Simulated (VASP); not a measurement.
# Ca2HO2 in VASP: a series of runs

Runs on Ca2HO2. Level: r2SCAN. Tasks: single point.

Program: VASP 6.6.1. These are calculated values, not measurements. Logs are shortened: lines on timing, memory, paths and dates and some standing lists are left out, and cuts for length are marked.

## 1. The cell of the first run

The cell holds a slab with vacuum, 5 atoms: a = 3.403 Å, b = 3.403 Å, c = 19.168 Å, α = 90.00°, β = 90.00°, γ = 60.00°.

## 2. Single point, r2SCAN

File POSCAR:

```
Ca2HO2
1.0
    3.4033050000      0.0000000000      0.0000000000
    1.7016525000      2.9473485868      0.0000000000
    0.0000000000      0.0000000000     19.1681803445
Ca O H
2 2 1
Direct
    0.0000000000      0.0000000000      0.3443206335
    0.3333333333      0.3333333333      0.4892893706
    0.6666666667      0.6666666667      0.4168050021
    0.0000000000      0.0000000000      0.5617737391
    0.0000000000      0.0000000000      0.6556793665
```

File INCAR.step1:

```
  PREC = Accurate
  ENCUT = 580
  ISMEAR = 0
  SIGMA = 0.1
  LREAL = False
  LASPH = True
  NELM = 120
  LDIPOL = True
  IDIPOL = 3
  DIPOL = 0.5 0.5 0.494
  NBANDS = 24
  GGA = PE
  ALGO = Normal
  EDIFF = 1E-5
  LWAVE = True
  LCHARG = False
  GGA_COMPAT = False
  NELMDL = -8
```

File INCAR.step2:

```
  PREC = Accurate
  ENCUT = 580
  EDIFF = 1E-6
  ISMEAR = 0
  SIGMA = 0.1
  LREAL = False
  LASPH = True
  NELM = 120
  ALGO = Normal
  ISIF = 2
  LWAVE = False
  LCHARG = False
  LDIPOL = True
  IDIPOL = 3
  DIPOL = 0.5 0.5 0.494
  METAGGA = R2SCAN
  LMIXTAU = True
  NBANDS = 24
  ISTART = 1
  GGA_COMPAT = False
```

File KPOINTS:

```
regular mesh
0
Gamma
  5 5 1
```

Potentials or basis: VASP PAW PBE potentials, release 64 (Ca_sv, O, H).

Command:

```console
$ cat potpaw_PBE.64/Ca_sv/POTCAR potpaw_PBE.64/O/POTCAR potpaw_PBE.64/H/POTCAR > POTCAR
$ cp INCAR.step1 INCAR
$ mpirun -np 1 vasp_std > vasp.out
$ cp INCAR.step2 INCAR
$ mpirun -np 1 vasp_std > vasp.out
```

OUTCAR:

```text
PREC = Accurate
   ENCUT = 580
   EDIFF = 1E-6
   ISMEAR = 0
   LREAL = False
   LASPH = True
   NELM = 120
   ISIF = 2
   METAGGA = R2SCAN
   ISTART = 1

 ion  position               nearest neighbor table
   1  0.000  0.000  0.344-   3 2.41   3 2.41   3 2.41
   2  0.333  0.333  0.489-   3 2.41   4 2.41   3 2.41   4 2.41   4 2.41   3 2.41
   3  0.667  0.667  0.417-   2 2.41   2 2.41   2 2.41   1 2.41   1 2.41   1 2.41
   4  0.000  0.000  0.562-   2 2.41   2 2.41   2 2.41
   5  0.000  0.000  0.656-

  LATTYP: Found a hexagonal cell.
 ALAT       =     3.4033050000
 C/A-ratio  =     5.6322252471

  Lattice vectors:

 A1 = (  -1.7016525000,  -2.9473485868,   0.0000000000)
 A2 = (   3.4033050000,   0.0000000000,   0.0000000000)
 A3 = (   0.0000000000,   0.0000000000,  19.1681803445)

Analysis of symmetry for initial positions (statically):
=====================================================================
 Subroutine PRICEL returns:
 Original cell was already a primitive cell.

 Routine SETGRP: Setting up the symmetry group for a
 hexagonal supercell.

 Subroutine GETGRP returns: Found  6 space group operations
 (whereof  6 operations were pure point group operations)
 out of a pool of 24 trial point group operations.

The static configuration has the point symmetry C_3v.

Analysis of symmetry for dynamics (positions and initial velocities):
=====================================================================
 Subroutine PRICEL returns:
 Original cell was already a primitive cell.

 Routine SETGRP: Setting up the symmetry group for a
 hexagonal supercell.

 Subroutine GETGRP returns: Found  6 space group operations
 (whereof  6 operations were pure point group operations)
 out of a pool of 24 trial point group operations.

The dynamic configuration has the point symmetry C_3v.

 Subroutine INISYM returns: Found  6 space group operations
 (whereof  6 operations are pure point group operations),
 and found     1 'primitive' translations

----------------------------------------------------------------------------------------

                                     Primitive cell

  volume of cell :     192.2708

  direct lattice vectors                    reciprocal lattice vectors
     3.403305000  0.000000000  0.000000000     0.293832025 -0.169643999  0.000000000
     1.701652500  2.947348587  0.000000000     0.000000000  0.339287998  0.000000000
     0.000000000  0.000000000 19.168180345     0.000000000  0.000000000  0.052169793

  length of vectors
     3.403305000  3.403305000 19.168180345     0.339287998  0.339287998  0.052169793

  position of ions in fractional coordinates (direct lattice)
     0.000000000  0.000000000  0.344320633
     0.333333333  0.333333333  0.489289371
     0.666666667  0.666666667  0.416805002
     0.000000000  0.000000000  0.561773739
     0.000000000  0.000000000  0.655679367

  ion indices of the primitive-cell ions
   primitive index   ion index
                 1           1
                 2           2
                 3           3
                 4           4
                 5           5

----------------------------------------------------------------------------------------

 KPOINTS: regular mesh

Automatic generation of k-mesh.
 Grid dimensions read from file:
 generate k-points for:    5    5    1

 Generating k-lattice:

  Cartesian coordinates                     Fractional coordinates (reciprocal lattice)
     0.058766405 -0.033928800  0.000000000     0.200000000  0.000000000  0.000000000
     0.000000000  0.067857600  0.000000000     0.000000000  0.200000000  0.000000000
     0.000000000  0.000000000  0.052169793     0.000000000  0.000000000  1.000000000

  Length of vectors
     0.067857600  0.067857600  0.052169793

  Shift w.r.t. Gamma in fractional coordinates (k-lattice)
     0.000000000  0.000000000  0.000000000

 Subroutine IBZKPT returns following result:
 ===========================================

 Found      5 irreducible k-points:

 Following reciprocal coordinates:
            Coordinates               Weight
  0.000000  0.000000  0.000000      1.000000
  0.200000  0.000000  0.000000      6.000000
  0.400000  0.000000  0.000000      6.000000
  0.400000  0.200000  0.000000      6.000000
 -0.400000  0.200000  0.000000      6.000000
   k-points           NKPTS =      5   k-points in BZ     NKDIM =      5   number of bands    NBANDS=     24
   number of dos      NEDOS =    301   number of ions     NIONS =      5
   total plane-waves  NPLWV = 125440
   dimension x,y,z NGX =    28 NGY =   28 NGZ =  160
   dimension x,y,z NGXF=    56 NGYF=   56 NGZF=  320
   ions per type =               2   2   1
   NGX,Y,Z   is equivalent  to a cutoff of  13.68, 13.68, 13.88 a.u.
   NGXF,Y,Z  is equivalent  to a cutoff of  27.36, 27.36, 27.75 a.u.
 SYSTEM =  unknown system
   PREC   = accura    normal or accurate (medium, high low for compatibility)
   ISTART =      1    job   : 0-new  1-cont  2-samecut
   ICHARG =      0    charge: 1-file 2-atom 10-const
   ISPIN  =      1    spin polarized calculation?
   LNONCOLLINEAR =      F non collinear calculations
   LSORBIT =      F    spin-orbit coupling
   LASPH  =      T    aspherical Exc in radial PAW
   ENCUT  =  580.0 eV  42.63 Ry    6.53 a.u.   6.68  6.68 37.64*2*pi/ulx,y,z
   NELM   =    120;   NELMIN=  2; NELMDL=  0     # of ELM steps
   EDIFF  = 0.1E-05   stopping-criterion for ELM
   LREAL  =      F    real-space projection
   EDIFFG = 0.1E-04   stopping-criterion for IOM
   NSW    =      0    number of steps for IOM
   IBRION =     -1    ionic relax: 0-MD 1-quasi-New 2-CG
   NFREE  =      0    steps in history (QN), initial steepest desc. (CG)
   ISIF   =      2    stress and relaxation
   ISYM   =      2    0-nonsym 1-usesym 2-fastsym
   POTIM  = 0.5000    time-step for ionic-motion
   TEBEG  =    0.0;   TEEND  =   0.0 temperature during run
   PSTRESS=    0.0 pullay stress
   NELECT =      33.0000    total number of electrons
   NUPDOWN=      -1.0000    fix difference up-down
   EMIN   =  10.00;   EMAX   =-10.00  energy-range for DOS
   EFERMI =   0.00;   METHOD = LEGACY
   ISMEAR =     0;   SIGMA  =   0.10  broadening in eV -4-tet -1-fermi 0-gaus
   EFERMI_NEDOS =   21; number of points for ismear=-14 and -15
   IALGO  =     38    algorithm
   IMIX   =      4    mixing-type and parameters
     AMIX     =   0.40;   BMIX     =  1.00
     AMIX_MAG =   1.60;   BMIX_MAG =  1.00
  volume/ion in A,a.u.               =      38.45       259.50
  Fermi-wavevector in a.u.,A,eV,Ry     =   0.909791  1.719256 11.261814  0.827720
  Thomas-Fermi vector in A             =   2.033877
   LORBIT       =      0    0 simple, 1 ext, 2 COOP (PROOUT), +10 PAW based schemes
   METAGGA = R2SCAN    functional components
   LHFCALC =     F    Hartree Fock is set to
   AEXX    =    0.0000 exact exchange contribution
   IVDW    =     0    specifies the selected vdW correction
   LEPSILON=     F    determine dielectric tensor
   LRPA    =     F    only Hartree local field effects (RPA)
 non-spin polarized calculation
 Gauss-broadening in eV      SIGMA  =   0.10
  energy-cutoff  :      580.00
  volume of cell :      192.27
 maximum number of plane-waves:      6147
   NGX = 13   NGY = 13   NGZ = 75

 number of electron      32.9999999 magnetization

 dipolmoment           0.000000      0.000000      0.012927 electrons x Angstroem

 Free energy of the ion-electron system (eV)
  ---------------------------------------------------
  ext. energy  EPLUGINS =         0.00000000
  ---------------------------------------------------
  free energy    TOTEN  =       -35.48315967 eV

  energy without entropy =      -35.46380506  energy(sigma->0) =      -35.47348236

 E-fermi :  -1.3856     XC(G=0):  -4.6299

 val. band max:       -1.4107753077   @ k =   0.4000   0.2000   0.0000
 cond. band min:      -1.2998094292   @ k =   0.2000   0.0000   0.0000
 fundamental gap:      0.1109658785
 Fermi energy:        -1.3855908965

 k-point     1 :       0.0000    0.0000    0.0000
  band No.  band energies     occupation
      1     -45.0787      2.00000
      2     -42.7343      2.00000
      3     -25.3851      2.00000
      4     -25.0411      2.00000
      5     -25.0411      2.00000
      6     -23.2368      2.00000
[... 16 lines left out ...]
     23       2.8422      0.00000
     24       3.2955      0.00000

 k-point     2 :       0.2000    0.0000    0.0000
  band No.  band energies     occupation
      1     -45.0584      2.00000
      2     -42.7122      2.00000
      3     -25.3682      2.00000
      4     -25.1899      2.00000
      5     -25.0768      2.00000
      6     -23.1643      2.00000
[... 16 lines left out ...]
     23       3.1420      0.00000
     24       3.4067      0.00000

 k-point     3 :       0.4000    0.0000    0.0000
  band No.  band energies     occupation
      1     -45.0253      2.00000
      2     -42.6762      2.00000
      3     -25.5710      2.00000
      4     -25.1746      2.00000
      5     -25.1340      2.00000
      6     -23.4661      2.00000
[... 16 lines left out ...]
     23       3.6047      0.00000
     24       3.8558      0.00000

 k-point     4 :       0.4000    0.2000    0.0000
  band No.  band energies     occupation
      1     -45.0316      2.00000
      2     -42.6831      2.00000
      3     -25.4767      2.00000
      4     -25.1988      2.00000
      5     -25.1639      2.00000
      6     -23.3187      2.00000
[... 16 lines left out ...]
     23       3.5125      0.00000
     24       3.8487      0.00000

 k-point     5 :      -0.4000    0.2000    0.0000
  band No.  band energies     occupation
      1     -45.0150      2.00000
      2     -42.6651      2.00000
      3     -25.5529      2.00000
      4     -25.2640      2.00000
      5     -25.1427      2.00000
      6     -23.4264      2.00000
[... 16 lines left out ...]
     23       3.6223      0.00000
     24       4.5161      0.00000

------------------------ aborting loop because EDIFF is reached ----------------------------------------

 vacuum level on the upper side and lower side of the slab       (xc-potential included)         0.141        -0.113

  FORCE on cell =-STRESS in cart. coord.  units (eV):
  Direction    XX          YY          ZZ          XY          YZ          ZX
  --------------------------------------------------------------------------------------
  -------------------------------------------------------------------------------------
  Total        1.5146338      1.5146338    -10.6470832      0.0000000      0.0000000      0.0000000
  in kB       12.6213251     12.6213251    -88.7213147      0.0000000      0.0000000      0.0000000
  external PRESSURE =     -21.1595548 kB  Pullay stress =       0.0000000 kB

 VOLUME and BASIS-vectors are now :
 -----------------------------------------------------------------------------
  energy-cutoff  :      580.00
  volume of cell :      192.27
      direct lattice vectors                 reciprocal lattice vectors
     3.403305000  0.000000000  0.000000000     0.293832025 -0.169643999  0.000000000
     1.701652500  2.947348587  0.000000000     0.000000000  0.339287998  0.000000000
     0.000000000  0.000000000 19.168180345     0.000000000  0.000000000  0.052169793

 POSITION                                       TOTAL-FORCE (eV/Angst)
 -----------------------------------------------------------------------------------
      0.00000      0.00000      6.60000         0.000000      0.000000      0.466862
      1.70165      0.98245      9.37879        -0.000000      0.000000      3.578453
      3.40331      1.96490      7.98939        -0.000000      0.000000     -1.350556
      0.00000      0.00000     10.76818        -0.000000     -0.000000      1.414814
      0.00000      0.00000     12.56818         0.000000      0.000000     -4.109572
 -----------------------------------------------------------------------------------
    total drift:                                0.000000      0.000000     -0.000735

  FREE ENERGIE OF THE ION-ELECTRON SYSTEM (eV)
  ---------------------------------------------------
  free  energy   TOTEN  =       -35.4831596681 eV

  energy  without entropy=      -35.4638050571  energy(sigma->0) =      -35.47348236

 vacuum level on the upper side and lower side of the slab         2.874         2.577
```

Wall time 4.8 min (1 thread of Intel Xeon 8481C, shared host); peak memory 0.4 GiB.

What came out:

| Quantity | Value |
| --- | --- |
| Free energy | -35.4832 eV |
| Largest force | 4.110 eV/Å |
| Band gap on the k mesh | zero (an odd number of electrons rules out a gap without spin polarisation) |

Forces in eV/Å, atoms in the order of the input:
```
Ca   0.000  0.000  0.467
Ca   0.000  0.000  3.578
O    0.000  0.000 -1.351
O    0.000  0.000  1.415
H    0.000  0.000 -4.110
```

Levels at points of the mesh, in eV from the Fermi level:
```tsv
k point	band 14	band 15	band 16	band 17	band 18	band 19	band 20	band 21
(0.00, 0.00, 0.00)	-3.93	-1.54	-1.15	-1.15	-0.16	1.73	3.13	3.13
```

Caveat: the k points lie up to 0.43 Å⁻¹ apart, too coarse for converged energies and pressures of a metal; the PAW data sets were made with another functional, which shifts forces and pressure a little; an odd number of electrons without spin polarisation forces a metal; a magnetic or distorted state may lie lower.

## 3. Single point, r2SCAN

File POSCAR:

```
Ca2HO2
1.0
    3.4033050000      0.0000000000      0.0000000000
    1.7016525000      2.9473485868      0.0000000000
    0.0000000000      0.0000000000     19.1681803445
Ca O H
2 2 1
Direct
    0.0000000000      0.0000000000      0.3677970404
    0.3333333333      0.3333333333      0.5127657774
    0.6666666667      0.6666666667      0.4402814089
    0.0000000000      0.0000000000      0.5852501460
    0.0000000000      0.0000000000      0.6322029596
```

File INCAR.step1:

```
SYSTEM = Ca2HO2
PREC = Accurate
ENCUT = 580
ISMEAR = 0
SIGMA = 0.1
LREAL = .False.
LASPH = .True.
NELM = 120
LDIPOL = .True.
IDIPOL = 3
DIPOL = 0.5 0.5 0.508
NBANDS = 24
GGA = PE
ALGO = Normal
EDIFF = 1E-5
LWAVE = .True.
LCHARG = .False.
GGA_COMPAT = .False.
NELMDL = -8
```

File INCAR.step2:

```
SYSTEM = Ca2HO2
PREC = Accurate
ENCUT = 580
EDIFF = 1E-6
ISMEAR = 0
SIGMA = 0.1
LREAL = .False.
LASPH = .True.
NELM = 120
ALGO = Normal
ISIF = 2
LWAVE = .False.
LCHARG = .False.
LDIPOL = .True.
IDIPOL = 3
DIPOL = 0.5 0.5 0.508
METAGGA = R2SCAN
LMIXTAU = .True.
NBANDS = 24
ISTART = 1
GGA_COMPAT = .False.
```

File KPOINTS:

```
Automatic mesh
0
Gamma
  5 5 1
  0 0 0
```

Potentials or basis: VASP PAW PBE potentials, release 64 (Ca_sv, O, H).

Command:

```console
$ cat potpaw_PBE.64/Ca_sv/POTCAR potpaw_PBE.64/O/POTCAR potpaw_PBE.64/H/POTCAR > POTCAR
$ cp INCAR.step1 INCAR
$ mpirun -np 1 vasp_std > vasp.out
$ cp INCAR.step2 INCAR
$ mpirun -np 1 vasp_std > vasp.out
```

Run time: 7.6 min. Hardware: 1 thread of Intel Xeon (Emerald Rapids), shared host; peak memory 0.4 GiB.

The run converged. Its results:

- Free energy: -39.6068 eV
- Largest force: 5.362 eV/Å
- Band gap on the k mesh: zero (an odd number of electrons rules out a gap without spin polarisation)

Forces on the atoms (eV/Å):
```
Ca   0.000  0.000 -0.329
Ca   0.000  0.000  1.651
O    0.000  0.000  0.180
O    0.000  0.000 -5.362
H    0.000  0.000  3.861
```

Levels at points of the mesh, in eV from the Fermi level:
```csv
k point,band 13,band 14,band 15,band 16,band 17,band 18,band 19,band 20,band 21,band 22
"(0.00, 0.00, 0.00)",-5.14,-5.14,-4.17,-4.17,-1.62,0.90,1.56,2.24,2.81,2.81
```

Caveat: the k points lie up to 0.43 Å⁻¹ apart, too coarse for converged energies and pressures of a metal; the PAW data sets were made with another functional, which shifts forces and pressure a little; an odd number of electrons without spin polarisation forces a metal; a magnetic or distorted state may lie lower.

The gap in the log of VASP goes by the Fermi energy; the results here count the filled bands.